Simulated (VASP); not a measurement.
# CaO (Fm-3m) in VASP: further runs

Runs on CaO. Level: PBE. Tasks: single point.

Program: VASP 6.6.1. These are calculated values, not measurements. Logs are shortened: lines on timing, memory, paths and dates and some standing lists are left out, and cuts for length are marked.

### Step 1. The cell of the first run

Symmetry: Fm-3m, No. 225, cubic system. The conventional cell has a = 4.831 Å, b = 4.831 Å, c = 4.831 Å, α = 90.00°, β = 90.00°, γ = 90.00°. Within 3.2 Å of Ca (site symmetry m-3m) lie 6 O at 2.42 Å. O (site symmetry m-3m) has 6 Ca at 2.42 Å within 3.2 Å.

### Step 2. Single point, PBE

Contents of INCAR:

```
SYSTEM = CaO
ALGO = Normal
EDIFF = 1E-6
ENCUT = 600
GGA = PE
GGA_COMPAT = .False.
ISIF = 2
ISMEAR = 0
LASPH = .True.
LCHARG = .False.
LREAL = .False.
LWAVE = .False.
NBANDS = 15
NELM = 120
PREC = Accurate
SIGMA = 0.02
```

Contents of KPOINTS:

```
k-points
0
Gamma
  8 8 8
  0 0 0
```

Contents of POSCAR:

```
CaO
1.0
    0.0000000000      2.4153930802      2.4153930802
    2.4153930802      0.0000000000      2.4153930802
    2.4153930802      2.4153930802      0.0000000000
Ca O
1 1
Direct
    0.0000000000      0.0000000000      0.0000000000
    0.5000000000      0.5000000000      0.5000000000
```

Potentials or basis: VASP PAW PBE potentials, release 64 (Ca_sv, O).

Started as:

```console
$ cat potpaw_PBE.64/Ca_sv/POTCAR potpaw_PBE.64/O/POTCAR > POTCAR
$ mpirun -np 1 vasp_std > vasp.out
```

OUTCAR:

```text
SYSTEM = CaO
   EDIFF = 1E-6
   ENCUT = 600
   GGA = PE
   ISIF = 2
   ISMEAR = 0
   LASPH = .True.
   LREAL = .False.
   NELM = 120
   PREC = Accurate

 ion  position               nearest neighbor table
   1  0.000  0.000  0.000-   2 2.42   2 2.42   2 2.42   2 2.42   2 2.42   2 2.42
   2  0.500  0.500  0.500-   1 2.42   1 2.42   1 2.42   1 2.42   1 2.42   1 2.42

  LATTYP: Found a face centered cubic cell.
 ALAT       =     4.8307861604

  Lattice vectors:

 A1 = (   0.0000000000,   2.4153930802,   2.4153930802)
 A2 = (   2.4153930802,   0.0000000000,   2.4153930802)
 A3 = (   2.4153930802,   2.4153930802,   0.0000000000)

Analysis of symmetry for initial positions (statically):
=====================================================================
 Subroutine PRICEL returns:
 Original cell was already a primitive cell.

 Routine SETGRP: Setting up the symmetry group for a
 face centered cubic supercell.

 Subroutine GETGRP returns: Found 48 space group operations
 (whereof 48 operations were pure point group operations)
 out of a pool of 48 trial point group operations.

The static configuration has the point symmetry O_h .

Analysis of symmetry for dynamics (positions and initial velocities):
=====================================================================
 Subroutine PRICEL returns:
 Original cell was already a primitive cell.

 Routine SETGRP: Setting up the symmetry group for a
 face centered cubic supercell.

 Subroutine GETGRP returns: Found 48 space group operations
 (whereof 48 operations were pure point group operations)
 out of a pool of 48 trial point group operations.

The dynamic configuration has the point symmetry O_h .

 Subroutine INISYM returns: Found 48 space group operations
 (whereof 48 operations are pure point group operations),
 and found     1 'primitive' translations

----------------------------------------------------------------------------------------

                                     Primitive cell

  volume of cell :      28.1834

  direct lattice vectors                    reciprocal lattice vectors
     0.000000000  2.415393080  2.415393080    -0.207005644  0.207005644  0.207005644
     2.415393080  0.000000000  2.415393080     0.207005644 -0.207005644  0.207005644
     2.415393080  2.415393080  0.000000000     0.207005644  0.207005644 -0.207005644

  length of vectors
     3.415881652  3.415881652  3.415881652     0.358544293  0.358544293  0.358544293

  position of ions in fractional coordinates (direct lattice)
     0.000000000  0.000000000  0.000000000
     0.500000000  0.500000000  0.500000000

  ion indices of the primitive-cell ions
   primitive index   ion index
                 1           1
                 2           2

----------------------------------------------------------------------------------------

 KPOINTS: k-points

Automatic generation of k-mesh.
 Grid dimensions read from file:
 generate k-points for:    8    8    8

 Generating k-lattice:

  Cartesian coordinates                     Fractional coordinates (reciprocal lattice)
    -0.025875705  0.025875705  0.025875705     0.125000000  0.000000000  0.000000000
     0.025875705 -0.025875705  0.025875705     0.000000000  0.125000000  0.000000000
     0.025875705  0.025875705 -0.025875705     0.000000000  0.000000000  0.125000000

  Length of vectors
     0.044818037  0.044818037  0.044818037

  Shift w.r.t. Gamma in fractional coordinates (k-lattice)
     0.000000000  0.000000000  0.000000000

 Subroutine IBZKPT returns following result:
 ===========================================

 Found     29 irreducible k-points:

 Following reciprocal coordinates:
            Coordinates               Weight
  0.000000  0.000000  0.000000      1.000000
  0.125000  0.000000  0.000000      8.000000
  0.250000  0.000000  0.000000      8.000000
  0.375000  0.000000  0.000000      8.000000
  0.500000  0.000000  0.000000      4.000000
  0.125000  0.125000  0.000000      6.000000
[... 16 lines left out ...]
  0.500000  0.250000  0.125000     48.000000
 -0.375000  0.250000  0.125000     24.000000
 [... further k-points ...]
   k-points           NKPTS =     29   k-points in BZ     NKDIM =     29   number of bands    NBANDS=     15
   number of dos      NEDOS =    301   number of ions     NIONS =      2
   total plane-waves  NPLWV =  21952
   dimension x,y,z NGX =    28 NGY =   28 NGZ =   28
   dimension x,y,z NGXF=    56 NGYF=   56 NGZF=   56
   ions per type =               1   1
   NGX,Y,Z   is equivalent  to a cutoff of  13.63, 13.63, 13.63 a.u.
   NGXF,Y,Z  is equivalent  to a cutoff of  27.25, 27.25, 27.25 a.u.
 SYSTEM =  CaO
   PREC   = accura    normal or accurate (medium, high low for compatibility)
   ISTART =      0    job   : 0-new  1-cont  2-samecut
   ICHARG =      2    charge: 1-file 2-atom 10-const
   ISPIN  =      1    spin polarized calculation?
   LNONCOLLINEAR =      F non collinear calculations
   LSORBIT =      F    spin-orbit coupling
   LASPH  =      T    aspherical Exc in radial PAW
   ENCUT  =  600.0 eV  44.10 Ry    6.64 a.u.   6.82  6.82  6.82*2*pi/ulx,y,z
   NELM   =    120;   NELMIN=  2; NELMDL= -5     # of ELM steps
   EDIFF  = 0.1E-05   stopping-criterion for ELM
   LREAL  =      F    real-space projection
   EDIFFG = 0.1E-04   stopping-criterion for IOM
   NSW    =      0    number of steps for IOM
   IBRION =     -1    ionic relax: 0-MD 1-quasi-New 2-CG
   NFREE  =      0    steps in history (QN), initial steepest desc. (CG)
   ISIF   =      2    stress and relaxation
   ISYM   =      2    0-nonsym 1-usesym 2-fastsym
   POTIM  = 0.5000    time-step for ionic-motion
   TEBEG  =    0.0;   TEEND  =   0.0 temperature during run
   PSTRESS=    0.0 pullay stress
   NELECT =      16.0000    total number of electrons
   NUPDOWN=      -1.0000    fix difference up-down
   EMIN   =  10.00;   EMAX   =-10.00  energy-range for DOS
   EFERMI =   0.00;   METHOD = LEGACY
   ISMEAR =     0;   SIGMA  =   0.02  broadening in eV -4-tet -1-fermi 0-gaus
   EFERMI_NEDOS =   21; number of points for ismear=-14 and -15
   IALGO  =     38    algorithm
   IMIX   =      4    mixing-type and parameters
     AMIX     =   0.40;   BMIX     =  1.00
     AMIX_MAG =   1.60;   BMIX_MAG =  1.00
  volume/ion in A,a.u.               =      14.09        95.10
  Fermi-wavevector in a.u.,A,eV,Ry     =   1.355555  2.561627 25.001089  1.837528
  Thomas-Fermi vector in A             =   2.482632
   LORBIT       =      0    0 simple, 1 ext, 2 COOP (PROOUT), +10 PAW based schemes
   GGA     = PE    functional components
   LHFCALC =     F    Hartree Fock is set to
   AEXX    =    0.0000 exact exchange contribution
   IVDW    =     0    specifies the selected vdW correction
   LEPSILON=     F    determine dielectric tensor
   LRPA    =     F    only Hartree local field effects (RPA)
 non-spin polarized calculation
 Gauss-broadening in eV      SIGMA  =   0.02
  energy-cutoff  :      600.00
  volume of cell :       28.18
 maximum number of plane-waves:       960
   NGX = 13   NGY = 13   NGZ = 13

 number of electron      15.9999999 magnetization

 Free energy of the ion-electron system (eV)
  ---------------------------------------------------
  ext. energy  EPLUGINS =         0.00000000
  ---------------------------------------------------
  free energy    TOTEN  =       -12.80758061 eV

  energy without entropy =      -12.80758061  energy(sigma->0) =      -12.80758061

 E-fermi :   2.3435     XC(G=0): -10.4015

 val. band max:        2.2635057142   @ k =   0.0000   0.0000   0.0000
 cond. band min:       5.9035413638   @ k =   0.5000   0.5000   0.0000
 fundamental gap:      3.6400356496
 Fermi energy:         2.3435256402

 k-point     1 :       0.0000    0.0000    0.0000
  band No.  band energies     occupation
      1     -35.4357      2.00000
      2     -16.2106      2.00000
      3     -16.2106      2.00000
      4     -16.2106      2.00000
      5     -13.2397      2.00000
      6       2.2635      2.00000
      7       2.2635      2.00000
      8       2.2635      2.00000
      9       6.8550      0.00000
     10       8.4516      0.00000
     11       8.4516      0.00000
     12       8.4516      0.00000
     13       9.9291      0.00000
     14       9.9291      0.00000
     15      17.2417      0.00000

 k-point     2 :       0.1250    0.0000    0.0000
  band No.  band energies     occupation
      1     -35.4218      2.00000
      2     -16.4060      2.00000
      3     -16.2182      2.00000
      4     -16.2182      2.00000
      5     -13.0330      2.00000
      6       1.7338      2.00000
      7       2.0587      2.00000
      8       2.0587      2.00000
      9       7.5359      0.00000
     10       8.4112      0.00000
     11       8.7108      0.00000
     12       8.7108      0.00000
     13      10.2872      0.00000
     14      10.2872      0.00000
     15      17.8003      0.00000

 k-point     3 :       0.2500    0.0000    0.0000
  band No.  band energies     occupation
      1     -35.3879      2.00000
      2     -16.8026      2.00000
      3     -16.2366      2.00000
      4     -16.2366      2.00000
      5     -12.6074      2.00000
      6       0.7469      2.00000
      7       1.6191      2.00000
      8       1.6191      2.00000
      9       8.4708      0.00000
     10       8.9898      0.00000
     11       9.3900      0.00000
     12       9.3900      0.00000
     13      11.1500      0.00000
     14      11.1500      0.00000
     15      18.0447      0.00000

 k-point     4 :       0.3750    0.0000    0.0000
  band No.  band energies     occupation
      1     -35.3538      2.00000
      2     -17.1346      2.00000
      3     -16.2548      2.00000
      4     -16.2548      2.00000
      5     -12.2434      2.00000
      6      -0.0444      2.00000
      7       1.2365      2.00000
      8       1.2365      2.00000
      9       8.9157      0.00000
     10      10.1729      0.00000
     11      10.1729      0.00000
     12      10.2180      0.00000
     13      12.0911      0.00000
     14      12.0911      0.00000
     15      16.8757      0.00000
[... 307 lines left out ...]
 k-point    22 :       0.3750    0.2500    0.1250
  band No.  band energies     occupation
      1     -35.3632      2.00000
      2     -16.8397      2.00000
      3     -16.3614      2.00000
      4     -16.2708      2.00000
      5     -12.5622      2.00000
      6       0.4697      2.00000
      7       1.5016      2.00000
      8       1.7526      2.00000
      9       7.6132      0.00000
     10       9.2537      0.00000
     11      10.0672      0.00000
     12      10.3739      0.00000
     13      11.1392      0.00000
     14      12.3055      0.00000
     15      18.4969      0.00000

 k-point    23 :       0.5000    0.2500    0.1250
  band No.  band energies     occupation
      1     -35.3361      2.00000
      2     -16.9854      2.00000
      3     -16.4229      2.00000
      4     -16.3060      2.00000
      5     -12.4220      2.00000
      6       0.2882      2.00000
      7       1.2156      2.00000
      8       1.4315      2.00000
      9       8.1035      0.00000
     10       9.6668      0.00000
     11      10.6456      0.00000
     12      10.7279      0.00000
     13      12.0643      0.00000
     14      13.2263      0.00000
     15      16.8536      0.00000

 k-point    24 :      -0.3750    0.2500    0.1250
  band No.  band energies     occupation
      1     -35.3248      2.00000
      2     -17.0444      2.00000
      3     -16.4374      2.00000
      4     -16.3298      2.00000
      5     -12.3680      2.00000
      6       0.2365      2.00000
      7       1.1502      2.00000
      8       1.2286      2.00000
      9       8.9524      0.00000
     10       9.0316      0.00000
     11      10.9308      0.00000
     12      11.0872      0.00000
     13      12.3500      0.00000
     14      14.0346      0.00000
     15      15.8961      0.00000

 [... further k-points ...]

------------------------ aborting loop because EDIFF is reached ----------------------------------------

  FORCE on cell =-STRESS in cart. coord.  units (eV):
  Direction    XX          YY          ZZ          XY          YZ          ZX
  --------------------------------------------------------------------------------------
  -------------------------------------------------------------------------------------
  Total        0.0761846      0.0761846      0.0761846     -0.0000000     -0.0000000     -0.0000000
  in kB        4.3309617      4.3309617      4.3309617     -0.0000000     -0.0000000     -0.0000000
  external PRESSURE =       4.3309617 kB  Pullay stress =       0.0000000 kB

 VOLUME and BASIS-vectors are now :
 -----------------------------------------------------------------------------
  energy-cutoff  :      600.00
  volume of cell :       28.18
      direct lattice vectors                 reciprocal lattice vectors
     0.000000000  2.415393080  2.415393080    -0.207005644  0.207005644  0.207005644
     2.415393080  0.000000000  2.415393080     0.207005644 -0.207005644  0.207005644
     2.415393080  2.415393080  0.000000000     0.207005644  0.207005644 -0.207005644

 POSITION                                       TOTAL-FORCE (eV/Angst)
 -----------------------------------------------------------------------------------
      0.00000      0.00000      0.00000         0.000000      0.000000      0.000000
      2.41539      2.41539      2.41539        -0.000000     -0.000000     -0.000000
 -----------------------------------------------------------------------------------
    total drift:                                0.000000      0.000000      0.000000

  FREE ENERGIE OF THE ION-ELECTRON SYSTEM (eV)
  ---------------------------------------------------
  free  energy   TOTEN  =       -12.8075806070 eV

  energy  without entropy=      -12.8075806070  energy(sigma->0) =      -12.80758061
```

It took 19 s on 1 thread of Intel Xeon (Emerald Rapids), shared host; peak memory 0.16 GiB.

Results:

| Item | Value |
| --- | --- |
| Free energy | -12.8076 eV |
| Pressure | 0.4 GPa |
| Band gap on the k mesh | 3.64 eV (least direct gap 4.02 eV) |

A k mesh can miss the band edges.

(Continued in part 2 of 2.)
